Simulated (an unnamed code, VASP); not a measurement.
## Two plane-wave programs on MoIr4

```xyz
5
Lattice="4.5036 0.0000 0.0000 -2.2518 3.9002 0.0000 0.0000 0.0000 5.1284" Properties=species:S:1:pos:R:3 pbc="T T T"
Mo    0.0000    0.0000    0.0000
Ir    0.0000    2.6002    0.0000
Ir    2.2518    1.3001    0.0000
Ir    0.0000    2.6002    2.5642
Ir    2.2518    1.3001    2.5642
```

Alike in both runs: functional PBE; k mesh 12 × 12 × 8; occupations gaussian, width 0.1 eV; no spin polarisation.

The unnamed code relaxed the structure, and its values are those at the end. VASP's run is a single point on that final structure, the one shown.

|  | VASP | unnamed code |
| --- | --- | --- |
| version | VASP 6.6.1 | unnamed code |
| potentials or method | VASP PAW PBE potentials, release 64 (Mo_sv, Ir_sv_GW) | scalar-relativistic, plane waves, PAW |
| plane-wave cutoff (eV) | 560 | 420 |
| valence electrons in the cell | 82 | 82 |

|  | VASP | unnamed code | unnamed code less VASP |
| --- | --- | --- | --- |
| gap on the k mesh at the Fermi level (eV) | none | none | - |
| pressure (GPa) | -1.1 | 0.0 | +1.15 |

A gap of «none» marks a metal or a gap that the smearing closes.

Neither program's run includes spin-orbit coupling.

How long it took:

- unnamed code: 161 s of wall time on 1 thread of an Intel Xeon at 2.5 GHz (Skylake/Cascade Lake), started by `dft run input.yaml --threads 1 --pin off --max-ram 2560MiB --backend cpu --events-out ev --progress --plain --runs-dir out`.

Each time is that of a single run on a shared host, so it is rough. The unnamed code's time covers its whole relaxation, of 4 steps. The unnamed code was a development build.
